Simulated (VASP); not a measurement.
The system is TiAl3.

```xyz
4
Lattice="-1.9111 1.9111 4.2807 1.9111 -1.9111 4.2807 1.9111 1.9111 -4.2807" Properties=species:S:1:pos:R:3 pbc="T T T"
Ti    0.0000    0.0000    0.0000
Al    1.9111    0.0000    2.1403
Al    0.0000    1.9111    2.1403
Al    0.0000    0.0000    4.2807
```

```yaml
Program: VASP 6.6.1
Task: relaxation of cell and atoms
Functional: PBEsol
Dispersion: D4
Potentials_or_basis: VASP PAW PBE potentials, release 64 (Ti_sv, Al)
Cutoff: 600 eV
k_mesh: 10 × 10 × 10
Occupations: fermi-dirac, width 0.05 eV
Spin: no spin polarisation
```

At the start: pressure -2.3 GPa; volume 15.63 Å³/atom.

Q: Where does the relaxation end?

A: Over 3 steps the energy falls by 2.3 meV/atom and the volume is 15.32 Å³/atom (-2.0 %); space group I4/mmm (No. 139, to 0.1 Å) before and after.

Step by step:
```csv
step,energy change (eV),largest force (eV/Å),pressure (GPa),volume (Å³)
1,0.0000,0.0000,-2.26,62.54
2,-0.0063,0.0000,1.36,60.57
3,-0.0092,0.0000,0.04,61.26
```

Final structure:
```
CELL_PARAMETERS angstrom
-1.89817 1.89817 4.25074
1.89817 -1.89817 4.25074
1.89817 1.89817 -4.25074
ATOMIC_POSITIONS crystal
Ti 0.00000 0.00000 0.00000
Al 0.25000 0.75000 0.50000
Al 0.75000 0.25000 0.50000
Al 0.50000 0.50000 0.00000
```

Caveat: the PAW data sets were made with another functional, which shifts forces and pressure a little.

The PBEsol+D4 cell relaxation behind this (4 atoms in its input) took 18 min on one MPI rank of Intel Xeon Platinum 8488C (Sapphire Rapids). The command was `mpirun -np 1 vasp_std > vasp.out`. The host was shared with other jobs, which can slow a run.
